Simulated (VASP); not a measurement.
A run of VASP 6.6.1 is set up as follows.

Contents of INCAR:

```
  PREC = Accurate
  ENCUT = 520
  EDIFF = 1E-6
  ISMEAR = 0
  SIGMA = 0.1
  LREAL = F
  LASPH = T
  NELM = 120
  ALGO = Normal
  ISIF = 2
  LWAVE = F
  LCHARG = T
  LDIPOL = T
  IDIPOL = 3
  DIPOL = 0.5 0.5 0.500
  GGA = PE
  LELF = T
  LVHAR = T
  LVACPOTAV = T
  NBANDS = 20
  GGA_COMPAT = F
  NELMDL = -8
```

File KPOINTS:

```
Automatic mesh
0
Gamma
  12 12 1
```

File POSCAR:

```
SnO2
1.0
    2.6881650000      0.0000000000      0.0000000000
   -1.3440820000      2.3280190000      0.0000000000
    0.0000000000      0.0000000000     18.0000000000
Sn O
1 2
Direct
    0.3333333300      0.6666666700      0.5000000000
    0.6666666700      0.3333333300      0.5615137900
    0.0000000000      0.0000000000      0.4384862100
```

Potentials or basis: VASP PAW PBE potentials, release 64 (Sn_d, O).

The run is started by

```bash
$ cat potpaw_PBE.64/Sn_d/POTCAR potpaw_PBE.64/O/POTCAR > POTCAR
$ mpirun -np 1 vasp_std > vasp.out
```

Task: Predict the largest force.

Result: 4.798 eV/Å.

Task: Estimate the band gap on the k mesh.

Result: 5.13 eV, direct.

Forces in eV/Å, atoms in the order of the input:
```
Sn   0.000  0.000  0.000
O    0.000  0.000  4.798
O    0.000  0.000 -4.798
```

Caveat: spin-orbit coupling is left out, which moves the levels of the heavy elements.

The PBE single point behind this (3 atoms in its input) took 70 s (wall time) on one MPI rank of AMD EPYC 7R43 (Zen 3). The host was shared with other jobs, which can slow a run.
